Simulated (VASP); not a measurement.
Set up this calculation in VASP 6.6.1, as the native input.

```
Task                   : single point
Functional             : PBE
Potentials or basis    : VASP PAW PBE potentials, release 64 (Rh_pv, Cl)
Cutoff                 : 500 eV
k mesh                 : 3 × 3 × 3
Occupations            : gaussian, width 0.15 eV
Spin                   : collinear spin, ferromagnetic start
Starting moments       : [1.0, 0.0, 0.0, 0.0, 0.0] μB
Dipole correction      : no
Further INCAR settings : ALGO = Normal; EDIFF = 1e-06; NBANDS = 34
```

The structure of RhCl4 lies in POSCAR:

```
RhCl4
1.0
    4.7706806767      0.0000000000      0.0000000000
    0.0000000000      4.7706806767      0.0000000000
    0.0000000000      0.0000000000      4.7706806767
Rh Cl
1 4
Direct
    0.5000000000      0.5000000000      0.5000000000
    0.0000000000      0.5000000000      0.5000000000
    0.5000000000      0.5000000000      0.0000000000
    0.5000000000      0.0000000000      0.5000000000
    0.0000000000      0.0000000000      0.0000000000
```

The cell was generated, and may not be a known phase.

One way to write it, as run:

INCAR

```
SYSTEM = RhCl4
ALGO = Normal ; EDIFF = 1E-6
ENCUT = 500 ; GGA = PE
GGA_COMPAT = .False. ; ISIF = 2
ISMEAR = 0 ; ISPIN = 2
LASPH = .True. ; LCHARG = .True.
LELF = .True. ; LMAXMIX = 4
LORBIT = 11 ; LREAL = .False.
LVHAR = .True. ; LWAVE = .False.
MAGMOM = 1 0 0 0 0 ; NBANDS = 34
NELM = 200 ; PREC = Accurate
SIGMA = 0.15
```

KPOINTS

```
k-points
0
Gamma
  3 3 3
  0 0 0
```

Potentials or basis: VASP PAW PBE potentials, release 64 (Rh_pv, Cl).

Command:

```console
$ cat potpaw_PBE.64/Rh_pv/POTCAR potpaw_PBE.64/Cl/POTCAR > POTCAR
$ mpirun -np 1 vasp_std > vasp.out
```

Results of the run:

The pressure is 0.0 GPa and the band gap on the k mesh is zero (filled and empty bands overlap). The net moment is 1.04 μB per cell. The site moments are Rh +0.34; Cl +0.10, +0.25 (each value once) μB and the valence electrons inside the program's atomic spheres are Rh 13.54; Cl 5.03, 4.95 (each value once).

Caveat: the k points lie up to 0.44 Å⁻¹ apart, too coarse for converged energies and pressures of a metal; a moment this small can come from the mesh or the smearing.

Run time: 59 s on 1 thread of Intel(R) Xeon(R) Processor (Emerald Rapids), on a shared host, peak memory 0.23 GiB.
